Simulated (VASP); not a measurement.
Ta, 1 atom in the cell. Symmetry: Im-3m, No. 229, cubic system. The conventional cell has a = 3.295 Å, b = 3.295 Å, c = 3.295 Å, α = 90.00°, β = 90.00°, γ = 90.00°. Ta (site symmetry m-3m) has 14 Ta at 2.85 to 3.29 Å within 3.8 Å. 

* Program: VASP 6.6.1
* Task: single point
* Functional: r2SCAN
* Dispersion: rVV10
* Potentials or basis: VASP PAW PBE potentials, release 64 (Ta_pv)
* Cutoff: 550 eV
* k mesh: 18 × 18 × 18
* Occupations: gaussian, width 0.1 eV
* Spin: no spin polarisation
* Dipole correction: no
* Further INCAR settings: ALGO = Normal; EDIFF = 1e-06; NBANDS = 12

Potentials or basis: VASP PAW PBE potentials, release 64 (Ta_pv).

Run with:

```bash
$ cat potpaw_PBE.64/Ta_pv/POTCAR > POTCAR
$ cp INCAR.step1 INCAR
$ mpirun -np 1 vasp_std > vasp.out
$ cp INCAR.step2 INCAR
$ mpirun -np 1 vasp_std > vasp.out
```

Hardware: 1 thread of Intel Xeon 8481C, with other jobs on the host.

Q: How long does it take, and how much memory?

A: Wall time 83 s on 1 thread of Intel Xeon 8481C (shared host), peak memory 0.24 GiB. Counts: k points 195.
